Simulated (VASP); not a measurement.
Wanted: the native input for a VASP 6.6.1 run.

```
Task                   : single point
Functional             : LDA
Potentials or basis    : VASP PAW LDA potentials, release 64 (Re)
Cutoff                 : 520 eV
k mesh                 : 24 × 24 × 12
Occupations            : fermi-dirac, width 0.1 eV
Spin                   : no spin polarisation
Dipole correction      : no
Further INCAR settings : ALGO = Normal; EDIFF = 1e-06; NBANDS = 14
```

The structure of Re lies in POSCAR:

```
Re
1.0
   -1.8408856412      1.5122729733      1.3496421506
    1.5122729733     -1.8408856412      1.3496421506
    3.4050409120      3.4050409120     -1.9514968537
Re
2
Direct
    0.9582650556      0.0417349444      0.0000000000
    0.7917349444      0.2082650556      0.5000000000
```

These files were run (other wordings do the same):

INCAR

```
ALGO     = Normal         # electronic algorithm
EDIFF    = 1E-6           # SCF threshold, eV
ENCUT    = 520            # plane-wave cutoff, eV
ISIF     = 2              # what is computed and relaxed
ISMEAR   = -1             # smearing method
LASPH    = True           # aspherical terms in the spheres
LCHARG   = False          # write CHGCAR
LREAL    = False          # projectors in reciprocal space
LWAVE    = False          # write WAVECAR
NBANDS   = 14             # bands
NELM     = 60             # most SCF steps
PREC     = Accurate       # precision mode
SIGMA    = 0.1            # smearing width, eV
```

KPOINTS

```
k-points
0
Gamma
  24 24 12
```

Potentials or basis: VASP PAW LDA potentials, release 64 (Re).

Launch:

```bash
$ cat potpaw_LDA.64/Re/POTCAR > POTCAR
$ mpirun -np 1 vasp_std > vasp.out
```

Results of the run:

- Pressure: 1.6 GPa
- Band gap on the k mesh: zero (bands 7 and 8 overlap by 3.63 eV)

Caveat: spin-orbit coupling is left out, which moves the levels of the heavy elements.

It took 12 min on 1 thread of Intel Xeon 8481C, with other jobs on the host, peak memory 0.69 GiB.
